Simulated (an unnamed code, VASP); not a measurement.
## SnSe in VASP and in the unnamed code

The input POSCAR:

```
SnSe
1.0
   11.5044727694      0.0000000000      0.0000000000
    0.0000000000      4.0468843501      0.0000000000
    0.0000000000      0.0000000000      4.5943214213
Sn Se
4 4
Direct
    0.6171993920      0.7500000000      0.3842467466
    0.8828006080      0.2500000000      0.8842467466
    0.3828006080      0.2500000000      0.6157532534
    0.1171993920      0.7500000000      0.1157532534
    0.1468752012      0.2500000000      0.5146117289
    0.6468752012      0.2500000000      0.9853882711
    0.3531247988      0.7500000000      0.0146117289
    0.8531247988      0.7500000000      0.4853882711
```

INCAR.step1

```
SYSTEM = SnSe
PREC = Accurate
ENCUT = 520
ISMEAR = 0
SIGMA = 0.01
LREAL = .FALSE.
LASPH = .TRUE.
NELM = 60
NBANDS = 50
GGA = PE
ALGO = Normal
EDIFF = 1E-4
LWAVE = .TRUE.
LCHARG = .FALSE.
```

The input INCAR.step2:

```
SYSTEM = SnSe
PREC = Accurate
ENCUT = 520
EDIFF = 1E-6
ISMEAR = 0
SIGMA = 0.01
LREAL = .FALSE.
LASPH = .TRUE.
NELM = 60
ALGO = Normal
ISIF = 2
LWAVE = .FALSE.
LCHARG = .FALSE.
METAGGA = R2SCAN
LMIXTAU = .TRUE.
NBANDS = 50
ISTART = 1
```

File KPOINTS:

```
regular mesh
0
G
  2 6 6
  0 0 0
```

Input for the unnamed code:

```yaml
crystal:
  lattice:
    - [11.5044727694, 0.0, 0.0]
    - [0.0, 4.0468843501, 0.0]
    - [0.0, 0.0, 4.5943214213]
  atoms:
    - { symbol: Sn, position: [0.617199392, 0.75, 0.3842467466] }
    - { symbol: Sn, position: [0.882800608, 0.25, 0.8842467466] }
    - { symbol: Sn, position: [0.382800608, 0.25, 0.6157532534] }
    - { symbol: Sn, position: [0.117199392, 0.75, 0.1157532534] }
    - { symbol: Se, position: [0.1468752012, 0.25, 0.5146117289] }
    - { symbol: Se, position: [0.6468752012, 0.25, 0.9853882711] }
    - { symbol: Se, position: [0.3531247988, 0.75, 0.0146117289] }
    - { symbol: Se, position: [0.8531247988, 0.75, 0.4853882711] }
kpoints:
  mp_grid: { grid: [2, 6, 6] }
  band_path:
    path:
      - [0.0, 0.0, 0.0]
      - [0.5, 0.0, 0.0]
      - [0.5, 0.5, 0.0]
      - [0.0, 0.5, 0.0]
      - [0.0, 0.0, 0.5]
      - [0.5, 0.0, 0.5]
      - [0.5, 0.5, 0.5]
      - [0.0, 0.5, 0.5]
      - [0.0, 0.3333333333, 0.0]
      - [0.0, 0.0, 0.447917]
      - [0.0, 0.326823, 0.0]
    npoints: 1
hamiltonian:
  xc: r2scan
scf:
  occupations: { method: fixed }
  n_extra_bands: 6
output:
  forces: true
  stress: true
  eigenvalues: true
  write_density: true
  write_potential: true
  elf: true
  volumetric_format: npy
```

Change from the starting cell: hydrostatic strain -2.0%.

Alike in both runs: task single point; functional r2SCAN; k mesh 2 × 6 × 6; no spin polarisation.

|  | VASP | unnamed code |
| --- | --- | --- |
| version | VASP 6.6.1 | unnamed code |
| potentials or method | VASP PAW PBE potentials, release 64 (Sn_d, Se) | plane waves, PAW |
| plane-wave cutoff (eV) | 520 | 500 |
| occupations | gaussian, width 0.01 eV | fixed |
| valence electrons in the cell | 80 | 120 |

```tsv
	VASP	unnamed code	unnamed code less VASP
gap on the k mesh at the Fermi level (eV)	0.77	0.78	+0.004
pressure (GPa)	1.9	1.9	-0.03
traceless stress, the component that is largest in VASP (GPa)	0.57	0.58	+0.008
rms of the force components (eV/Å)	0.010	0.002	-0.0079
```

VASP's potentials were made for PBE, not for r2SCAN. Atom by atom the forces differ by 0.010 eV/Å (rms over components). VASP's potentials hold 80 valence electrons a cell and the unnamed code's 120, so a difference there can come from the potentials and not from the codes.

How long it took:

|  | VASP | unnamed code |
| --- | --- | --- |
| wall time | not given | 25 s |
| run on | 1 core | 2 threads |
| processor | Intel Xeon 8259CL | AMD EPYC 7R13 (Zen 3) |
| launch command | `mpirun -np 1 vasp_std > vasp.out` | `dft run input.yaml --threads 2 --pin off --max-ram 20275MiB --backend cpu --events-out ev --progress --plain --runs-dir out` |

Each run was timed once on a host shared with other jobs, which can slow it. A run may also have computed things that aren't shown. The unnamed code was a development build. These times show the scale of the cost.
